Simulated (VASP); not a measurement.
# Cd (Im-3m) in VASP: a series of runs

The runs below take Cd through single point, with LDA.

Program: VASP 6.6.1. These are calculated values, not measurements. Logs are shortened: lines on timing, memory, paths and dates and some standing lists are left out, and cuts for length are marked.

## (1) The cell of the first run

It takes space group Im-3m (No. 229, cubic). The conventional cell has a = 2.635 Å, b = 2.635 Å, c = 2.635 Å, α = 90.00°, β = 90.00°, γ = 90.00°. Cd (site symmetry m-3m) has 14 Cd at 2.28 to 2.63 Å within 3.0 Å.

This isn't the form of Cd at room conditions, which is hcp.

## (2) Single point, LDA (9.14 Å³/atom)

POSCAR reads:

```
Cd
1.0
   -1.3172926284      1.3172926284      1.3172926284
    1.3172926284     -1.3172926284      1.3172926284
    1.3172926284      1.3172926284     -1.3172926284
Cd
1
Direct
    0.0000000000      0.0000000000      0.0000000000
```

INCAR.step1 reads:

```
SYSTEM = Cd
ALGO     = Normal         ! electronic algorithm
EDIFF    = 1E-6           ! SCF threshold, eV
ENCUT    = 520            ! plane-wave cutoff, eV
GGA      = CA             ! functional
ISIF     = 2              ! what is computed and relaxed
ISMEAR   = -1             ! smearing method
LASPH    = .True.         ! aspherical terms in the spheres
LCHARG   = .True.         ! write CHGCAR
LREAL    = .False.        ! projectors in reciprocal space
LWAVE    = .False.        ! write WAVECAR
NBANDS   = 12             ! bands
NELM     = 100            ! most SCF steps
PREC     = Accurate       ! precision mode
SIGMA    = 0.1            ! smearing width, eV
```

KPOINTS.step1 reads:

```
k-points
0
Gamma
  15 15 15
  0 0 0
```

INCAR.step2 reads:

```
SYSTEM = Cd
ALGO     = Normal         ! electronic algorithm
EDIFF    = 1E-6           ! SCF threshold, eV
ENCUT    = 520            ! plane-wave cutoff, eV
GGA      = CA             ! functional
ICHARG   = 11             ! starting density
ISIF     = 2              ! what is computed and relaxed
ISMEAR   = -5             ! smearing method
LASPH    = .True.         ! aspherical terms in the spheres
LCHARG   = .False.        ! write CHGCAR
LORBIT   = 11             ! projections on sites
LREAL    = .False.        ! projectors in reciprocal space
LWAVE    = .False.        ! write WAVECAR
NBANDS   = 12             ! bands
NEDOS    = 2001           ! points of the DOS
NELM     = 100            ! most SCF steps
PREC     = Accurate       ! precision mode
SIGMA    = 0.1            ! smearing width, eV
```

KPOINTS.step2 reads:

```
k-points
0
Gamma
  23 23 23
  0 0 0
```

Potentials or basis: VASP PAW LDA potentials, release 64 (Cd).

Started as:

```sh
> cat potpaw_LDA.64/Cd/POTCAR > POTCAR
> cp INCAR.step1 INCAR
> cp KPOINTS.step1 KPOINTS
> mpirun -np 1 vasp_std > vasp.out
> cp INCAR.step2 INCAR
> cp KPOINTS.step2 KPOINTS
> mpirun -np 1 vasp_std > vasp.out
```

OUTCAR:

```text
SYSTEM = Cd
   EDIFF = 1E-6
   ENCUT = 520
   GGA = CA
   ICHARG = 11
   ISIF = 2
   ISMEAR = -5
   LASPH = .True.
   LORBIT = 11
   LREAL = .False.
   NELM = 100
   PREC = Accurate

 ion  position               nearest neighbor table
   1  0.000  0.000  0.000-

  LATTYP: Found a body centered cubic cell.
 ALAT       =     2.6345852568

  Lattice vectors:

 A1 = (  -1.3172926284,   1.3172926284,   1.3172926284)
 A2 = (   1.3172926284,  -1.3172926284,   1.3172926284)
 A3 = (   1.3172926284,   1.3172926284,  -1.3172926284)

Analysis of symmetry for initial positions (statically):
=====================================================================
 Subroutine PRICEL returns:
 Original cell was already a primitive cell.

 Routine SETGRP: Setting up the symmetry group for a
 body centered cubic supercell.

 Subroutine GETGRP returns: Found 48 space group operations
 (whereof 48 operations were pure point group operations)
 out of a pool of 48 trial point group operations.

The static configuration has the point symmetry O_h .

Analysis of symmetry for dynamics (positions and initial velocities):
=====================================================================
 Subroutine PRICEL returns:
 Original cell was already a primitive cell.

 Routine SETGRP: Setting up the symmetry group for a
 body centered cubic supercell.

 Subroutine GETGRP returns: Found 48 space group operations
 (whereof 48 operations were pure point group operations)
 out of a pool of 48 trial point group operations.

The dynamic configuration has the point symmetry O_h .

 Subroutine INISYM returns: Found 48 space group operations
 (whereof 48 operations are pure point group operations),
 and found     1 'primitive' translations

----------------------------------------------------------------------------------------

                                     Primitive cell

  volume of cell :       9.1434

  direct lattice vectors                    reciprocal lattice vectors
    -1.317292628  1.317292628  1.317292628     0.000000000  0.379566384  0.379566384
     1.317292628 -1.317292628  1.317292628     0.379566384  0.000000000  0.379566384
     1.317292628  1.317292628 -1.317292628     0.379566384  0.379566384  0.000000000

  length of vectors
     2.281617761  2.281617761  2.281617761     0.536787928  0.536787928  0.536787928

  position of ions in fractional coordinates (direct lattice)
     0.000000000  0.000000000  0.000000000

  ion indices of the primitive-cell ions
   primitive index   ion index
                 1           1

----------------------------------------------------------------------------------------

 KPOINTS: k-points

Automatic generation of k-mesh.
 Grid dimensions read from file:
 generate k-points for:   23   23   23

 Generating k-lattice:

  Cartesian coordinates                     Fractional coordinates (reciprocal lattice)
     0.000000000  0.016502886  0.016502886     0.043478261  0.000000000  0.000000000
     0.016502886  0.000000000  0.016502886     0.000000000  0.043478261  0.000000000
     0.016502886  0.016502886  0.000000000     0.000000000  0.000000000  0.043478261

  Length of vectors
     0.023338606  0.023338606  0.023338606

  Shift w.r.t. Gamma in fractional coordinates (k-lattice)
     0.000000000  0.000000000  0.000000000

 TETIRR: Found  14515 inequivalent tetrahedra from    73002

 Subroutine IBZKPT returns following result:
 ===========================================

 Found    364 irreducible k-points:

 Following reciprocal coordinates:
            Coordinates               Weight
  0.000000  0.000000  0.000000      1.000000
  0.043478  0.000000  0.000000     12.000000
  0.086957  0.000000  0.000000     12.000000
  0.130435  0.000000  0.000000     12.000000
  0.173913  0.000000  0.000000     12.000000
  0.217391  0.000000  0.000000     12.000000
[... 16 lines left out ...]
  0.478261  0.043478  0.000000     24.000000
  0.086957  0.086957  0.000000     24.000000
 [... further k-points ...]
   k-points           NKPTS =    364   k-points in BZ     NKDIM =    364   number of bands    NBANDS=     12
   number of dos      NEDOS =   2001   number of ions     NIONS =      1
   total plane-waves  NPLWV =   5832
   dimension x,y,z NGX =    18 NGY =   18 NGZ =   18
   dimension x,y,z NGXF=    36 NGYF=   36 NGZF=   36
   ions per type =               1
   NGX,Y,Z   is equivalent  to a cutoff of  13.12, 13.12, 13.12 a.u.
   NGXF,Y,Z  is equivalent  to a cutoff of  26.23, 26.23, 26.23 a.u.
 SYSTEM =  Cd
   PREC   = accura    normal or accurate (medium, high low for compatibility)
   ISTART =      0    job   : 0-new  1-cont  2-samecut
   ICHARG =     11    charge: 1-file 2-atom 10-const
   ISPIN  =      1    spin polarized calculation?
   LNONCOLLINEAR =      F non collinear calculations
   LSORBIT =      F    spin-orbit coupling
   LASPH  =      T    aspherical Exc in radial PAW
   ENCUT  =  520.0 eV  38.22 Ry    6.18 a.u.   4.24  4.24  4.24*2*pi/ulx,y,z
   NELM   =    100;   NELMIN=  2; NELMDL=  0     # of ELM steps
   EDIFF  = 0.1E-05   stopping-criterion for ELM
   LREAL  =      F    real-space projection
   EDIFFG = 0.1E-04   stopping-criterion for IOM
   NSW    =      0    number of steps for IOM
   IBRION =     -1    ionic relax: 0-MD 1-quasi-New 2-CG
   NFREE  =      0    steps in history (QN), initial steepest desc. (CG)
   ISIF   =      2    stress and relaxation
   ISYM   =      2    0-nonsym 1-usesym 2-fastsym
   POTIM  = 0.5000    time-step for ionic-motion
   TEBEG  =    0.0;   TEEND  =   0.0 temperature during run
   PSTRESS=    0.0 pullay stress
   NELECT =      12.0000    total number of electrons
   NUPDOWN=      -1.0000    fix difference up-down
   EMIN   =  10.00;   EMAX   =-10.00  energy-range for DOS
   EFERMI =   0.00;   METHOD = LEGACY
   ISMEAR =    -5;   SIGMA  =   0.10  broadening in eV -4-tet -1-fermi 0-gaus
   EFERMI_NEDOS =   21; number of points for ismear=-14 and -15
   IALGO  =     38    algorithm
   IMIX   =      4    mixing-type and parameters
     AMIX     =   0.40;   BMIX     =  1.00
     AMIX_MAG =   1.60;   BMIX_MAG =  1.00
  volume/ion in A,a.u.               =       9.14        61.70
  Fermi-wavevector in a.u.,A,eV,Ry     =   1.792392  3.387130 43.711015  3.212669
  Thomas-Fermi vector in A             =   2.854765
   LORBIT       =     11    0 simple, 1 ext, 2 COOP (PROOUT), +10 PAW based schemes
   GGA     = CA    functional components
   LHFCALC =     F    Hartree Fock is set to
   AEXX    =    0.0000 exact exchange contribution
   IVDW    =     0    specifies the selected vdW correction
   LEPSILON=     F    determine dielectric tensor
   LRPA    =     F    only Hartree local field effects (RPA)
 non-spin polarized calculation
 Fermi weights with tetrahedron method with Bloechl corrections
  energy-cutoff  :      520.00
  volume of cell :        9.14
 maximum number of plane-waves:       254
 NGX is ok and might be reduce to    18

 number of electron      11.9999994 magnetization

 Free energy of the ion-electron system (eV)
  ---------------------------------------------------
  ext. energy  EPLUGINS =         0.00000000
  ---------------------------------------------------
  free energy    TOTEN  =         6.04592433 eV

  energy without entropy =        6.04592433  energy(sigma->0) =        6.04592433

 E-fermi :  16.8263     XC(G=0): -16.6970

 val. band max:       16.8710603316   @ k =  -0.4348  -0.4783   0.3478
 cond. band min:      16.5705920357   @ k =  -0.3913  -0.3913   0.1739
 fundamental gap:     -0.3004682960
 Fermi energy:        16.8262822118

 k-point     1 :       0.0000    0.0000    0.0000
  band No.  band energies     occupation
      1      -4.9384      2.00000
      2      -1.3257      2.00000
      3      -1.3257      2.00000
      4      -1.3257      2.00000
      5       1.7993      2.00000
      6       1.7993      2.00000
      7      31.9110      0.00000
      8      31.9110      0.00000
      9      31.9110      0.00000
     10      42.2053      0.00000
     11      42.2053      0.00000
     12      46.8479      0.00000

 k-point     2 :       0.0435    0.0000    0.0000
  band No.  band energies     occupation
      1      -4.8327      2.00000
      2      -1.3646      2.00000
      3      -1.3205      2.00000
      4      -1.2405      2.00000
      5       1.7517      2.00000
      6       1.8026      2.00000
      7      31.8230      0.00000
      8      31.9210      0.00000
      9      32.0287      0.00000
     10      41.5849      0.00000
     11      42.2402      0.00000
     12      46.1740      0.00000

 k-point     3 :       0.0870    0.0000    0.0000
  band No.  band energies     occupation
      1      -4.5291      2.00000
      2      -1.4771      2.00000
      3      -1.3015      2.00000
      4      -0.9883      2.00000
      5       1.6266      2.00000
      6       1.8132      2.00000
      7      31.5072      0.00000
      8      31.8985      0.00000
      9      32.3725      0.00000
     10      40.4739      0.00000
     11      42.1678      0.00000
     12      44.6771      0.00000
[... 286 lines left out ...]
 k-point    23 :       0.4783    0.0435    0.0000
  band No.  band energies     occupation
      1      -4.4196      2.00000
      2      -3.1681      2.00000
      3       1.7399      2.00000
      4       2.0929      2.00000
      5       4.1045      2.00000
      6       7.3083      2.00000
      7      16.8031      0.30613
      8      25.7362      0.00000
      9      30.5753      0.00000
     10      37.9777      0.00000
     11      41.6128      0.00000
     12      43.3508      0.00000

 k-point    24 :       0.0870    0.0870    0.0000
  band No.  band energies     occupation
      1      -3.8187      2.00000
      2      -1.6166      2.00000
      3      -1.4752      2.00000
      4      -0.2136      2.00000
      5       1.3540      2.00000
      6       1.8920      2.00000
      7      30.5332      0.00000
      8      31.5644      0.00000
      9      32.9494      0.00000
     10      39.2526      0.00000
     11      40.5060      0.00000
     12      43.0617      0.00000

 [... further k-points ...]
[... 5 lines left out ...]
  --------------------------------------------------------------------------------------
  -------------------------------------------------------------------------------------
  Total       28.1824983     28.1824983     28.1824983      0.0000000      0.0000000     -0.0000000
  in kB     4938.3662555   4938.3662555   4938.3662555      0.0000000      0.0000000     -0.0000000
  external PRESSURE =    4938.3662555 kB  Pullay stress =       0.0000000 kB

 VOLUME and BASIS-vectors are now :
 -----------------------------------------------------------------------------
  energy-cutoff  :      520.00
  volume of cell :        9.14
      direct lattice vectors                 reciprocal lattice vectors
    -1.317292628  1.317292628  1.317292628     0.000000000  0.379566384  0.379566384
     1.317292628 -1.317292628  1.317292628     0.379566384  0.000000000  0.379566384
     1.317292628  1.317292628 -1.317292628     0.379566384  0.379566384  0.000000000

 POSITION                                       TOTAL-FORCE (eV/Angst)
 -----------------------------------------------------------------------------------
      0.00000      0.00000      0.00000         0.000000     -0.000000     -0.000000
 -----------------------------------------------------------------------------------
    total drift:                               -0.000000      0.000000      0.000000

  FREE ENERGIE OF THE ION-ELECTRON SYSTEM (eV)
  ---------------------------------------------------
  free  energy   TOTEN  =         6.0459243322 eV

  energy  without entropy=        6.0459243322  energy(sigma->0) =        6.04592433

 total charge

# of ion       s       p       d       tot
------------------------------------------
    1        0.762   1.300   9.869  11.931
```

Wall time 22 s (1 thread of Intel Xeon Platinum 8488C (Sapphire Rapids), shared host); peak memory 0.17 GiB.

What came out:

```yaml
Valence_electrons_inside_the_program's_atomic_spheres: Cd 11.93
```

Levels at points of the mesh, in eV from the Fermi level:
| k point | band 4 | band 5 | band 6 | band 7 | band 8 | band 9 |
| --- | --- | --- | --- | --- | --- | --- |
| (0.00, 0.00, 0.00) | -18.15 | -15.03 | -15.03 | 15.08 | 15.08 | 15.08 |

## (3) Single point, LDA

This run uses another cell than the first one, of 20.32 Å³/atom.

POSCAR reads:

```
Cd
1.0
   -1.7190087616      1.7190087616      1.7190087616
    1.7190087616     -1.7190087616      1.7190087616
    1.7190087616      1.7190087616     -1.7190087616
Cd
1
Direct
    0.0000000000      0.0000000000      0.0000000000
```

INCAR.step1 reads:

```
PREC = Accurate
ENCUT = 520
EDIFF = 1E-6
ISMEAR = -1
SIGMA = 0.1
LREAL = False
LASPH = True
NELM = 100
ALGO = Normal
ISIF = 2
LWAVE = False
LCHARG = True
NBANDS = 12
```

KPOINTS.step1 reads:

```
regular mesh
0
Gamma
  15 15 15
```

INCAR.step2 reads:

```
PREC = Accurate
ENCUT = 520
EDIFF = 1E-6
ISMEAR = -5
SIGMA = 0.1
LREAL = False
LASPH = True
NELM = 100
ALGO = Normal
ISIF = 2
LWAVE = False
LCHARG = False
LORBIT = 10
NEDOS = 1001
ICHARG = 11
```

KPOINTS.step2 reads:

```
regular mesh
0
Gamma
  23 23 23
```

Potentials or basis: VASP PAW LDA potentials, release 64 (Cd).

Started as:

```sh
> cat potpaw_LDA.64/Cd/POTCAR > POTCAR
> cp INCAR.step1 INCAR
> cp KPOINTS.step1 KPOINTS
> mpirun -np 1 vasp_std > vasp.out
> cp INCAR.step2 INCAR
> cp KPOINTS.step2 KPOINTS
> mpirun -np 1 vasp_std > vasp.out
```

Run time: 24 s. Hardware: 1 thread of Intel Xeon Platinum 8488C (Sapphire Rapids), shared host; peak memory 0.21 GiB.

Results (log left out):

```yaml
Valence_electrons_inside_the_program's_atomic_spheres: Cd 10.35
```

Levels at points of the mesh, in eV from the Fermi level:
```csv
k point,band 2,band 3,band 4,band 5,band 6,band 7,band 8,band 9,band 10
"(0.00, 0.00, 0.00)",-9.55,-9.55,-9.54,-8.79,-8.79,15.83,15.83,15.83,17.20
```

## (4) Single point, LDA (20.32 Å³/atom)

This run uses another cell than the first one, of 20.32 Å³/atom.

POSCAR is that of step 3.

INCAR.step1 reads:

```
PREC = Accurate
ENCUT = 520
EDIFF = 1E-7
ISMEAR = -1
SIGMA = 0.1
LREAL = F
LASPH = T
NELM = 80
ALGO = Normal
ISIF = 2
LWAVE = F
LCHARG = T
GGA = CA
NBANDS = 12
```

KPOINTS.step1 is that of step 3.

INCAR.step2 reads:

```
PREC = Accurate
ENCUT = 520
EDIFF = 1E-7
ISMEAR = -5
SIGMA = 0.1
LREAL = F
LASPH = T
NELM = 80
ALGO = Normal
ISIF = 2
LWAVE = F
LCHARG = F
GGA = CA
LORBIT = 10
NBANDS = 12
NEDOS = 2001
ICHARG = 11
```

KPOINTS.step2 is that of step 3.

Started as:

```sh
> cat potpaw_LDA.64/Cd/POTCAR > POTCAR
> cp INCAR.step1 INCAR
> cp KPOINTS.step1 KPOINTS
> mpirun -np 1 vasp_std > vasp.out
> cp INCAR.step2 INCAR
> cp KPOINTS.step2 KPOINTS
> mpirun -np 1 vasp_std > vasp.out
```

Run time: 28 s. Hardware: 1 thread of Intel Xeon Platinum 8488C (Sapphire Rapids), shared host; peak memory 0.22 GiB.

It converged, with:

| Item | Value |
| --- | --- |
| Valence electrons inside the program's atomic spheres | Cd 10.35 |

Levels at points of the mesh, in eV from the Fermi level:
| k point | band 4 | band 5 | band 6 | band 7 | band 8 | band 9 |
| --- | --- | --- | --- | --- | --- | --- |
| (0.00, 0.00, 0.00) | -9.54 | -8.79 | -8.79 | 15.83 | 15.83 | 15.83 |
